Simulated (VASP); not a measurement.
# InAs (R3m) in VASP: a series of runs, part 2 of 2

VASP 6.6.1.

### Step 3. Single point, r2SCAN (epitaxial 111 strain -2.0%)

File POSCAR:

```
InAs
1.0
    0.0650020454      3.0585007089      3.0585007089
    3.0585007089      0.0650020454      3.0585007089
    3.0585007089      3.0585007089      0.0650020454
In As
1 1
Direct
    0.0017717275      0.0017717275      0.0017717275
    0.2482282725      0.2482282725      0.2482282725
```

File INCAR.step1:

```
SYSTEM = InAs
PREC = Accurate ; ENCUT = 560
ISMEAR = -1 ; SIGMA = 0.02
LREAL = .False. ; LASPH = .True.
NELM = 120 ; NBANDS = 21
GGA = PE ; ALGO = Normal
EDIFF = 1E-5 ; LWAVE = .True.
LCHARG = .False. ; GGA_COMPAT = .False.
```

File INCAR.step2:

```
SYSTEM = InAs
PREC = Accurate ; ENCUT = 560
EDIFF = 1E-6 ; ISMEAR = -1
SIGMA = 0.02 ; LREAL = .False.
LASPH = .True. ; NELM = 120
ALGO = Normal ; ISIF = 2
LWAVE = .False. ; LCHARG = .False.
METAGGA = R2SCAN ; LMIXTAU = .True.
NBANDS = 21 ; ISTART = 1
GGA_COMPAT = .False.
```

File KPOINTS:

```
Automatic mesh
0
Gamma
  8 8 8
  0 0 0
```

Potentials or basis: VASP PAW PBE potentials, release 64 (In_d, As_d).

Launch:

```bash
$ cat potpaw_PBE.64/In_d/POTCAR potpaw_PBE.64/As_d/POTCAR > POTCAR
$ cp INCAR.step1 INCAR
$ mpirun -np 1 vasp_std > vasp.out
$ cp INCAR.step2 INCAR
$ mpirun -np 1 vasp_std > vasp.out
```

OUTCAR:

```text
SYSTEM = InAs
   PREC = Accurate
   ENCUT = 560
   EDIFF = 1E-6
   ISMEAR = -1
   LREAL = .False.
   LASPH = .True.
   NELM = 120
   ISIF = 2
   METAGGA = R2SCAN
   ISTART = 1

 ion  position               nearest neighbor table
   1  0.002  0.002  0.002-   2 2.62   2 2.62   2 2.62   2 2.64
   2  0.248  0.248  0.248-   1 2.62   1 2.62   1 2.62   1 2.64

  LATTYP: Found a trigonal (rhomboedric) cell.
 ALAT       =     4.3258615834
 COS(alpha) =     0.5211352169

  Lattice vectors:

 A1 = (   0.0650020454,   3.0585007089,   3.0585007089)
 A2 = (   3.0585007089,   0.0650020454,   3.0585007089)
 A3 = (   3.0585007089,   3.0585007089,   0.0650020454)

Analysis of symmetry for initial positions (statically):
=====================================================================
 Subroutine PRICEL returns:
 Original cell was already a primitive cell.

 Routine SETGRP: Setting up the symmetry group for a
 trigonal (rhombohedral) supercell.

 Subroutine GETGRP returns: Found  6 space group operations
 (whereof  6 operations were pure point group operations)
[... 160 lines left out ...]
  free energy    TOTEN  =       -38.06950400 eV

  energy without entropy =      -38.06947267  energy(sigma->0) =      -38.06948834

 E-fermi :   3.7591     XC(G=0): -10.0879

 val. band max:        3.6838088638   @ k =   0.0000   0.0000   0.0000
 cond. band min:       3.8200634076   @ k =   0.0000   0.0000   0.0000
 fundamental gap:      0.1362545438
 Fermi energy:         3.7591059763

 k-point     1 :       0.0000    0.0000    0.0000
  band No.  band energies     occupation
      1     -32.0792      2.00000
      2     -32.0746      2.00000
      3     -32.0746      2.00000
      4     -32.0633      2.00000
      5     -32.0633      2.00000
      6     -11.2435      2.00000
[... 565 lines left out ...]
     20      13.0314      0.00000
     21      14.2367      0.00000

 [... further k-points ...]

------------------------ aborting loop because EDIFF is reached ----------------------------------------

  FORCE on cell =-STRESS in cart. coord.  units (eV):
  Direction    XX          YY          ZZ          XY          YZ          ZX
  --------------------------------------------------------------------------------------
  -------------------------------------------------------------------------------------
  Total        0.6083043      0.6083043      0.6083043     -0.3018536     -0.3018536     -0.3018536
  in kB       17.5931683     17.5931683     17.5931683     -8.7301082     -8.7301082     -8.7301082
  external PRESSURE =      17.5931683 kB  Pullay stress =       0.0000000 kB

 VOLUME and BASIS-vectors are now :
 -----------------------------------------------------------------------------
  energy-cutoff  :      560.00
  volume of cell :       55.40
      direct lattice vectors                 reciprocal lattice vectors
     0.065002045  3.058500709  3.058500709    -0.168784896  0.165272377  0.165272377
     3.058500709  0.065002045  3.058500709     0.165272377 -0.168784896  0.165272377
     3.058500709  3.058500709  0.065002045     0.165272377  0.165272377 -0.168784896

 POSITION                                       TOTAL-FORCE (eV/Angst)
 -----------------------------------------------------------------------------------
      0.01095      0.01095      0.01095         0.000804      0.000804      0.000804
      1.53455      1.53455      1.53455        -0.000804     -0.000804     -0.000804
 -----------------------------------------------------------------------------------
    total drift:                                0.000124      0.000124      0.000124

  FREE ENERGIE OF THE ION-ELECTRON SYSTEM (eV)
  ---------------------------------------------------
  free  energy   TOTEN  =       -38.0695040031 eV

  energy  without entropy=      -38.0694726717  energy(sigma->0) =      -38.06948834
```

OUTCAR.step1:

```text
SYSTEM = InAs
   PREC = Accurate
   ENCUT = 560
   ISMEAR = -1
   LREAL = .False.
   LASPH = .True.
[... 798 lines left out ...]
      0.01095      0.01095      0.01095         0.012554      0.012554      0.012554
      1.53455      1.53455      1.53455        -0.012554     -0.012554     -0.012554
 -----------------------------------------------------------------------------------
    total drift:                               -0.000095     -0.000095     -0.000095

  FREE ENERGIE OF THE ION-ELECTRON SYSTEM (eV)
  ---------------------------------------------------
  free  energy   TOTEN  =        -7.6736556048 eV

  energy  without entropy=       -7.6735465459  energy(sigma->0) =       -7.67360108
```

Run time: 3.2 min. Hardware: 1 thread of Intel Xeon Platinum 8375C at 2.90GHz (Ice Lake), shared host; peak memory 0.27 GiB.

Results:

```yaml
Free_energy: -38.0695 eV
Pressure: 1.8 GPa
Band_gap_on_the_k_mesh: 0.14 eV
```

Levels at points of the mesh, in eV from the valence-band top:
| k point | band 12 | band 13 | band 14 | band 15 | band 16 | band 17 |
| --- | --- | --- | --- | --- | --- | --- |
| (0.00, 0.00, 0.00) | -0.25 | 0.00 | 0.00 | 0.14 | 4.01 | 4.31 |
| (0.50, 0.00, 0.00) | -5.92 | -1.21 | -1.06 | 1.13 | 4.90 | 4.94 |
| (0.50, 0.50, 0.00) | -6.00 | -2.57 | -2.35 | 1.70 | 2.33 | 9.50 |
| (0.50, 0.50, 0.50) | -6.03 | -0.96 | -0.96 | 1.52 | 5.13 | 5.13 |

Caveat: the cell differs from its parent crystal (epitaxial 111 strain -2.0%); semilocal functionals underestimate gaps, and a narrow one can read as zero; the PAW data sets were made with another functional, which shifts forces and pressure a little; spin-orbit coupling is left out, which moves the levels of the heavy elements.

### Step 4. Single point, r2SCAN, non-collinear spin, zero start, spin-orbit coupling (epitaxial 111 strain -1.0%)

File POSCAR:

```
InAs
1.0
    0.0314974636      3.0555420319      3.0555420319
    3.0555420319      0.0314974636      3.0555420319
    3.0555420319      3.0555420319      0.0314974636
In As
1 1
Direct
    0.0008427780      0.0008427780      0.0008427780
    0.2491572220      0.2491572220      0.2491572220
```

File INCAR.step1:

```
SYSTEM = InAs
PREC = Accurate ; ENCUT = 520
ISMEAR = -1 ; SIGMA = 0.02
LREAL = .FALSE. ; LASPH = .TRUE.
NELM = 150 ; MAGMOM = 0 0 0 0 0 0
LSORBIT = .TRUE. ; GGA_COMPAT = .FALSE.
NBANDS = 30 ; GGA = PE
ALGO = Normal ; EDIFF = 1E-4
LWAVE = .TRUE. ; LCHARG = .FALSE.
```

File INCAR.step2:

```
SYSTEM = InAs
PREC = Accurate ; ENCUT = 520
EDIFF = 1E-6 ; ISMEAR = -1
SIGMA = 0.02 ; LREAL = .FALSE.
LASPH = .TRUE. ; NELM = 150
ALGO = Normal ; ISIF = 2
LWAVE = .FALSE. ; LCHARG = .FALSE.
MAGMOM = 0 0 0 0 0 0 ; LORBIT = 11
LSORBIT = .TRUE. ; GGA_COMPAT = .FALSE.
LORBMOM = .TRUE. ; METAGGA = R2SCAN
LMIXTAU = .TRUE. ; NBANDS = 30
ISTART = 1
```

File KPOINTS:

```
Automatic mesh
0
G
  8 8 8
  0 0 0
```

Potentials or basis: VASP PAW PBE potentials, release 64 (In_d, As).

Launch:

```bash
$ cat potpaw_PBE.64/In_d/POTCAR potpaw_PBE.64/As/POTCAR > POTCAR
$ cp INCAR.step1 INCAR
$ mpirun -np 1 vasp_ncl > vasp.out
$ cp INCAR.step2 INCAR
$ mpirun -np 1 vasp_ncl > vasp.out
```

Wall time 20 min (1 thread of Intel Xeon 8259CL, shared host); peak memory 0.57 GiB.

Results (log left out):

- Free energy: -38.1005 eV
- Pressure: 0.8 GPa
- Net moment: 0.00 μB per cell
- Valence electrons inside the program's atomic spheres: In 11.47; As 2.84

Stress tensor (GPa, compression positive):
```
 0.84 -0.41 -0.41
-0.41  0.84 -0.41
-0.41 -0.41  0.84
```

Moments on the atoms (μB; x, y, z):
```
In  0.00 0.00 0.00
As  0.00 0.00 0.00
```

Caveat: the cell differs from its parent crystal (epitaxial 111 strain -1.0%); the PAW data sets were made with another functional, which shifts forces and pressure a little.

### Step 5. The runs side by side

| potentials or basis | spin | cell | cutoff (eV) | gap on the mesh (eV) | pressure (GPa) |
| --- | --- | --- | --- | --- | --- |
| VASP PAW PBE potentials, release 64 (In_d, As_d) | off | a = 4.330 Å, angles 57.9°, 2 atoms, epitaxial 111 strain -3.0% | 560 | 0.13 | 2.7 |
| VASP PAW PBE potentials, release 64 (In_d, As_d) | off | a = 4.326 Å, angles 58.6°, 2 atoms, epitaxial 111 strain -2.0% | 560 | 0.14 | 1.8 |
| VASP PAW PBE potentials, release 64 (In_d, As) | non-collinear, zero start, SOC | a = 4.321 Å, angles 59.3°, 2 atoms, epitaxial 111 strain -1.0% | 520 | - | 0.8 |

Alike in all rows: task single point; level r2SCAN; k mesh 8 × 8 × 8; smearing fermi-dirac 0.02 eV.

Caveats: the PAW data sets were made with another functional, which shifts forces and pressure a little; semilocal functionals underestimate gaps, and a narrow one can read as zero (at least some runs); spin-orbit coupling is left out, which moves the levels of the heavy elements (at least some runs).

Total energies depend on the potentials used, so only differences within one code and one set of settings carry meaning.
